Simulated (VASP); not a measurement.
A run of VASP 6.6.1 is set up as follows.

INCAR

```
PREC     = Accurate       # precision mode
ENCUT    = 600            # plane-wave cutoff, eV
EDIFF    = 1E-6           # SCF threshold, eV
ISMEAR   = 0              # smearing method
SIGMA    = 0.05           # smearing width, eV
LREAL    = False          # projectors in reciprocal space
LASPH    = True           # aspherical terms in the spheres
NELM     = 200            # most SCF steps
ALGO     = Normal         # electronic algorithm
ISIF     = 2              # what is computed and relaxed
LWAVE    = False          # write WAVECAR
LCHARG   = False          # write CHGCAR
ISPIN    = 2              # spin polarisation
MAGMOM   = 4.5 0 0 0      # initial moments
LORBIT   = 11             # projections on sites
LMAXMIX  = 4              # l up to which the mixer works
LDAU     = True           # DFT+U
LDAUTYPE = 2            
LDAUL    = 2 -1           # shell
LDAUU    = 3.9 0          # U, eV
LDAUJ    = 0 0          
LDAUPRINT= 1            
GGA      = PE             # functional
NBANDS   = 31             # bands
GGA_COMPAT= False
```

The input KPOINTS:

```
Automatic mesh
0
Gamma
  8 4 8
```

Contents of POSCAR:

```
MnO
1.0
    0.0000000000      2.2172500000      2.2172500000
    4.4345000000      0.0000000000      4.4345000000
    2.2172500000      2.2172500000      0.0000000000
Mn O
2 2
Direct
    0.0000000000      0.0000000000      0.0000000000
    0.0000000000      0.5000000000      0.0000000000
    0.5000000000      0.2500000000      0.5000000000
    0.5000000000      0.7500000000      0.5000000000
```

Potentials or basis: VASP PAW PBE potentials, release 64 (Mn_pv, O).

The run is started by

```sh
$ cat potpaw_PBE.64/Mn_pv/POTCAR potpaw_PBE.64/O/POTCAR > POTCAR
$ mpirun -np 1 vasp_std > vasp.out
```

What does it give for the site moments?

Mn +4.55, +1.49; O +0.03 μB.

Estimate the pressure.

-9.8 GPa.

Eigenvalues of the final occupation matrices:
```tsv
site	spin	trace	eigenvalues
site 1 d	1	4.75	0.94 0.94 0.94 0.96 0.96
site 1 d	2	0.24	0.03 0.03 0.04 0.07 0.07
site 2 d	1	3.26	0.23 0.23 0.93 0.94 0.94
site 2 d	2	1.79	0.09 0.09 0.35 0.35 0.90
```

Caveat: the cell stands under tension.

Cost: the PBE+U single point behind this (4 atoms in its input) took 3.4 min of wall time on one MPI rank of Intel Xeon 8481C. The host was shared with other jobs, which can slow a run.
